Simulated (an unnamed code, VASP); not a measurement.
**BN: VASP beside the unnamed code**

Contents of POSCAR:

```
BN
1.0
    2.5439665234      0.0000000000      0.0000000000
   -1.2719832617      2.2031396356      0.0000000000
    0.0000000000      0.0000000000      4.1446287606
B N
2 2
Direct
    0.6666666667      0.3333333333      0.9997995909
    0.3333333333      0.6666666667      0.4997995909
    0.6666666667      0.3333333333      0.6252004091
    0.3333333333      0.6666666667      0.1252004091
```

Contents of INCAR.step1:

```
PREC     = Accurate       # precision mode
ENCUT    = 1460           # plane-wave cutoff, eV
ISMEAR   = 0              # smearing method
SIGMA    = 0.05           # smearing width, eV
LREAL    = F              # projectors in reciprocal space
LASPH    = T              # aspherical terms in the spheres
NELM     = 120            # most SCF steps
NBANDS   = 16             # bands
GGA      = PE             # functional
ALGO     = Normal         # electronic algorithm
EDIFF    = 1E-5           # SCF threshold, eV
LWAVE    = T              # write WAVECAR
LCHARG   = F              # write CHGCAR
GGA_COMPAT= F
```

The input INCAR.step2:

```
PREC     = Accurate       # precision mode
ENCUT    = 1460           # plane-wave cutoff, eV
EDIFF    = 1E-6           # SCF threshold, eV
ISMEAR   = 0              # smearing method
SIGMA    = 0.05           # smearing width, eV
LREAL    = F              # projectors in reciprocal space
LASPH    = T              # aspherical terms in the spheres
NELM     = 120            # most SCF steps
ALGO     = Normal         # electronic algorithm
ISIF     = 2              # what is computed and relaxed
LWAVE    = F              # write WAVECAR
LCHARG   = F              # write CHGCAR
METAGGA  = R2SCAN         # meta-GGA
LMIXTAU  = T            
NBANDS   = 16             # bands
ISTART   = 1            
GGA_COMPAT= F
```

The input KPOINTS:

```
Automatic mesh
0
Gamma
  12 12 6
```

Input for the unnamed code:

```yaml
crystal:
  lattice:
    - [2.5439665234, 0.0, 0.0]
    - [-1.2719832617, 2.2031396356, 0.0]
    - [0.0, 0.0, 4.1446287606]
  atoms:
    - { symbol: B, position: [0.6666666667, 0.3333333333, 0.9997995909] }
    - { symbol: B, position: [0.3333333333, 0.6666666667, 0.4997995909] }
    - { symbol: "N", position: [0.6666666667, 0.3333333333, 0.6252004091] }
    - { symbol: "N", position: [0.3333333333, 0.6666666667, 0.1252004091] }
basis:
  ecutwfc: 500
kpoints:
  mp_grid: { grid: [12, 12, 6] }
hamiltonian:
  xc: r2scan
scf:
  occupations: { method: gaussian, width: 0.05 }
output:
  forces: true
  stress: true
  eigenvalues: true
```

Change from the starting cell: strain +0.000 along x and y, -0.015 along z, atoms carried along.

Alike in both runs: task single point; functional r2SCAN; k mesh 12 × 12 × 6; occupations gaussian, width 0.05 eV; no spin polarisation.

```csv
,VASP,unnamed code
version,VASP 6.6.1,unnamed code
potentials or method,"VASP PAW PBE potentials, release 64 (B_h, N_h)","scalar-relativistic, plane waves, PAW"
plane-wave cutoff (eV),1460,500
valence electrons in the cell,16,16
```

VASP gave:

* gap on the k mesh at the Fermi level (eV): 5.77
* least direct gap on the mesh (eV): 8.97
* pressure (GPa): 5.7
* traceless stress, the component that is largest in VASP (GPa): 10.67
* rms of the force components (eV/Å): 0.004

Question: Estimate the unnamed code's values.

Answer: gap on the k mesh at the Fermi level (eV): 5.79; least direct gap on the mesh (eV): 8.98; pressure (GPa): 6.3; traceless stress, the component that is largest in VASP (GPa): 10.62; rms of the force components (eV/Å): 0.005.

VASP's potentials were made for PBE, not for r2SCAN. Atom by atom the forces differ by 0.001 eV/Å (rms over components).

Cost of the runs:

|  | VASP | unnamed code |
| --- | --- | --- |
| wall time | not given | 1.4 s |
| run on | 1 core | 2 threads |
| processor | Intel Xeon Platinum 8488C (Sapphire Rapids) | Intel Xeon 6975P-C (Granite Rapids) |
| launch command | `mpirun -np 1 vasp_std > vasp.out` | `dft run input.yaml --threads 2 --pin off --max-ram 5120MiB --backend cpu --events-out ev --progress --plain --runs-dir out` |

Each run was timed once on a shared host, so it is rough. A run may also have computed things that aren't shown. The unnamed code was a development build.
